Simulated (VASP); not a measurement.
MgO: single point with LDA

System: MgO, a slab with vacuum.

```xyz
2
Lattice="3.2080 0.0000 0.0000 -1.6040 2.7782 0.0000 0.0000 0.0000 28.0000" Properties=species:S:1:pos:R:3 pbc="T T T"
Mg    0.0000    1.8521   14.1430
O     1.6040    0.9261   13.8570
```

```yaml
Program: VASP 6.6.1
Task: single point
Functional: LDA
Potentials_or_basis: VASP PAW LDA potentials, release 64 (Mg, O)
Cutoff: 520 eV
k_mesh: 9 × 9 × 1
Occupations: gaussian, width 0.02 eV
Spin: no spin polarisation
```

The largest force is 1.414 eV/Å and the band gap on the k mesh is 2.79 eV (least direct gap 2.95 eV).

Forces in eV/Å, atoms in the order of the input:
```
Mg   0.000  0.000 -1.414
O    0.000  0.000  1.414
```

Levels at points of the mesh, in eV from the valence-band top:
| k point | band 1 | band 2 | band 3 | band 4 | band 5 | band 6 | band 7 | band 8 | band 9 |
| --- | --- | --- | --- | --- | --- | --- | --- | --- | --- |
| (0.00, 0.00, 0.00) | -15.08 | -1.18 | -0.16 | -0.16 | 2.79 | 4.77 | 5.25 | 6.04 | 6.77 |

Wall time 46 s on 1 thread of Intel Xeon 8481C, with other jobs on the host, peak memory 0.27 GiB.
